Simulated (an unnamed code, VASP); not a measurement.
**Two plane-wave programs on Ir**

```xyz
2
Lattice="0.0000 -1.9054 -1.9054 0.0000 1.9054 -1.9054 3.8108 0.0000 0.0000" Properties=species:S:1:pos:R:3 pbc="T T T"
Ir    1.9054   -0.0768   -1.9054
Ir    0.0000    0.0768    0.0000
```

Change from the starting cell: mode 4 frozen in at -0.077 Å and mode 6 at +0.000 Å (largest displacements).

Alike in both runs: task single point; functional LDA; k mesh 16 × 16 × 12; occupations gaussian, width 0.15 eV; no spin polarisation.

```csv
,VASP,unnamed code
version,VASP 6.6.1,unnamed code
potentials or method,"VASP PAW LDA potentials, release 64 (Ir)","scalar-relativistic, plane waves, PAW"
plane-wave cutoff (eV),520,420
valence electrons in the cell,18,34
```

The unnamed code gave:

- gap on the k mesh at the Fermi level (eV): none
- pressure (GPa): 2.6
- traceless stress, the component that is largest in VASP (GPa): -3.61
- rms of the force components (eV/Å): 0.724

Question: Estimate VASP's values.

Answer: gap on the k mesh at the Fermi level (eV): none; pressure (GPa): 5.3; traceless stress, the component that is largest in VASP (GPa): -3.62; rms of the force components (eV/Å): 0.740.

The unnamed code warns that its potentials were made for another functional, while VASP's fit it. LDA's correlation is that of Perdew and Zunger in VASP and of Perdew and Wang (1992) in the unnamed code. Atom by atom the forces differ by 0.016 eV/Å (rms over components). A gap of «none» marks a metal or a gap that the smearing closes. VASP's potentials hold 18 valence electrons a cell and the unnamed code's 34, so a difference there can come from the potentials and not from the codes.

Spin-orbit coupling is off throughout.

Run times:

- unnamed code: 15 s of wall time on 2 threads of an Arm Neoverse N1, started by `dft run input.yaml --threads 2 --pin off --max-ram 4096MiB --backend cpu --events-out ev --progress --plain --runs-dir out`.

Each run was timed once on a shared host, so it is rough. A run may also have computed things that aren't shown. The unnamed code was a development build. These times show the scale of the cost.
